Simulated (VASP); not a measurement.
Runs of VASP 6.6.1 on VN2. The structure is that of space group I4/mcm (No. 140), or close to it. The cells are those of the table. 

```csv
cell,k mesh,smearing,gap on the mesh (eV),pressure (GPa),largest force (eV/Å)
"a = 7.430 Å, angles 113.7, 113.7, 101.4°, 6 atoms",4 × 4 × 4,gaussian 0.1 eV,none,-7.7,1.73
"a = 3.932 Å, angles 113.7, 113.7, 101.4°, 6 atoms",6 × 6 × 6,gaussian 0.2 eV,none,-11.0,0.40
"a = 3.932 Å, angles 113.7, 113.7, 101.4°, 6 atoms",6 × 6 × 6,gaussian 0.05 eV,none,-11.2,0.41
"a = 3.932 Å, angles 113.7, 113.7, 101.4°, 6 atoms",6 × 6 × 6,gaussian 0.1 eV,none,-11.2,0.41
"a = 3.932 Å, angles 113.7, 113.7, 101.4°, 6 atoms",6 × 6 × 6,gaussian 0.4 eV,none,(a),0.38
```

Alike in all rows: task single point; level PBEsol; potentials or basis VASP PAW PBE potentials, release 64 (V_sv, N); no spin polarisation; cutoff (eV) 600.

**Question.** Fill in the values left out.

**Answer.** (a) -10.6.

Caveats: the cell stands under tension; the PAW data sets were made with another functional, which shifts forces and pressure a little; the run has no spin polarisation; so wide a smearing shifts energies and pressures (at least some runs).

A gap of «none» marks levels without a gap at the run's occupations.

Cost: 5 timed runs behind this (PBEsol single point; inputs of 6 atoms) needed 33 s to 7.2 min of wall time each (median 40 s), on one MPI rank of Intel Xeon 8481C. Launch command: `mpirun -np 1 vasp_std > vasp.out`. The hosts were shared, so the times are rough.
